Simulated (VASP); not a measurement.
Wanted: the native input for a VASP 6.6.1 run.

| Quantity | Value |
| --- | --- |
| Task | single point |
| Functional | PBE |
| Potentials or basis | VASP PAW PBE potentials, release 64 (Be, I, O, Lu) |
| Cutoff | 520 eV |
| k mesh | 7 × 7 × 3 |
| Occupations | gaussian, width 0.0138 eV |
| Spin | no spin polarisation |
| Dipole correction | no |
| k mesh for the DOS | 11 × 11 × 5 |
| Occupations for the DOS | tetrahedron |
| Further INCAR settings | ALGO = Normal; EDIFF = 1e-06 |

Crystal: LuBe2IO4.

```
Be I O Lu
1.0
     3.46406    0.00000    0.00000
     0.00000    3.46406    0.00000
     0.00000    0.00000    8.54004
Be I O Lu
2 1 4 1
Direct
  0.50000 0.50000 0.74280
  0.50000 0.50000 0.25720
  0.00000 0.00000 0.50000
  0.50000 0.00000 0.86000
  0.00000 0.50000 0.86000
  0.50000 0.00000 0.14000
  0.00000 0.50000 0.14000
  0.00000 0.00000 0.00000
```

The input as run:

POSCAR

```
LuBe2IO4
1.0
    3.4640560000      0.0000000000      0.0000000000
    0.0000000000      3.4640560000      0.0000000000
    0.0000000000      0.0000000000      8.5400370000
Be I O Lu
2 1 4 1
Direct
    0.5000000000      0.5000000000      0.7428000000
    0.5000000000      0.5000000000      0.2572000000
    0.0000000000      0.0000000000      0.5000000000
    0.5000000000      0.0000000000      0.8600000000
    0.0000000000      0.5000000000      0.8600000000
    0.5000000000      0.0000000000      0.1400000000
    0.0000000000      0.5000000000      0.1400000000
    0.0000000000      0.0000000000      0.0000000000
```

INCAR.step1

```
SYSTEM = LuBe2IO4
PREC = Accurate ; ENCUT = 520
EDIFF = 1E-6 ; ISMEAR = 0
SIGMA = 0.0138 ; LREAL = .FALSE.
LASPH = .TRUE. ; NELM = 120
ALGO = Normal ; ISIF = 2
LWAVE = .FALSE. ; LCHARG = .TRUE.
GGA = PE ; NBANDS = 40
GGA_COMPAT = .FALSE. ; NEDOS = 2001
LORBIT = 11
```

KPOINTS.step1

```
regular mesh
0
G
  7 7 3
  0 0 0
```

INCAR.step2

```
SYSTEM = LuBe2IO4
PREC = Accurate ; ENCUT = 520
EDIFF = 1E-6 ; ISMEAR = -5
SIGMA = 0.0138 ; LREAL = .FALSE.
LASPH = .TRUE. ; NELM = 120
ALGO = Normal ; ISIF = 2
LWAVE = .FALSE. ; LCHARG = .FALSE.
GGA = PE ; LORBIT = 11
NEDOS = 1001 ; ICHARG = 11
GGA_COMPAT = .FALSE.
```

KPOINTS.step2

```
regular mesh
0
G
  11 11 5
  0 0 0
```

Potentials or basis: VASP PAW PBE potentials, release 64 (Be, I, O, Lu).

The run is started by

```console
$ cat potpaw_PBE.64/Be/POTCAR potpaw_PBE.64/I/POTCAR potpaw_PBE.64/O/POTCAR potpaw_PBE.64/Lu/POTCAR > POTCAR
$ cp INCAR.step1 INCAR
$ cp KPOINTS.step1 KPOINTS
$ mpirun -np 1 vasp_std > vasp.out
$ cp INCAR.step2 INCAR
$ cp KPOINTS.step2 KPOINTS
$ mpirun -np 1 vasp_std > vasp.out
```

Results of the run:

```json
{"Valence electrons inside the program's atomic spheres": "Be 0.60; I 4.35; O 4.99; Lu 24.11"}
```

Wall time 4.1 min on 1 thread of Intel Xeon 8481C, on a shared host, peak memory 0.39 GiB.
